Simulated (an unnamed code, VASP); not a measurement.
**ZnW2Se4: VASP beside the unnamed code**

```
W Se Zn
1.0
     3.31123    0.00000    0.00000
    -1.65561    2.86761    0.00000
     0.00000    0.00000   17.95801
W Se Zn
2 4 1
Cartesian
  0.0242 1.9319 4.2746
  -0.0285 0.0130 13.9435
  0.0165 0.0216 6.0792
  0.0128 1.9252 12.1675
  0.0022 1.9397 15.6321
  -0.0006 0.0037 2.6527
  0.0266 -0.0151 9.1906
```

Change from the starting cell: atoms moved at random, drawn with an rms of 0.05 Å.

Alike in both runs: task single point; functional PBE; k mesh 9 × 9 × 2; occupations fermi-dirac, width 0.05 eV; no spin polarisation.

|  | VASP | unnamed code |
| --- | --- | --- |
| version | VASP 6.6.1 | unnamed code |
| potentials or method | VASP PAW PBE potentials, release 64 (W_sv, Se, Zn) | unnamed-code PAW |
| plane-wave cutoff (eV) | 500 | 420 |
| valence electrons in the cell | 64 | 104 |

```tsv
	VASP	unnamed code	unnamed code less VASP
gap on the k mesh at the Fermi level (eV)	0.24	0.24	+0.001
least direct gap on the mesh (eV)	0.50	0.50	+0.004
pressure (GPa)	-1.7	-1.9	-0.19
traceless stress, the component that is largest in VASP (GPa)	-1.23	-1.28	-0.056
rms of the force components (eV/Å)	0.725	0.726	+0.0012
```

Atom by atom the forces differ by 0.018 eV/Å (rms over components). VASP's potentials hold 64 valence electrons a cell and the unnamed code's 104, so a difference there can come from the potentials and not from the codes.

Neither program's run includes spin-orbit coupling. Noted on the unnamed code's run: odd divisions of the mesh miss points on the zone boundary, where band edges often lie, so the gap on the mesh can be too wide.

Cost of the runs:

- unnamed code: 23 s of wall time on 4 threads of an Arm Neoverse V1, started by `dft run input.yaml --threads 4 --pin off --max-ram 10240MiB --backend cpu --events-out ev --progress --plain --runs-dir out`.

Each time is that of a single run on a shared host, so it is rough. A time includes anything else that the run computed. The unnamed code was a development build.
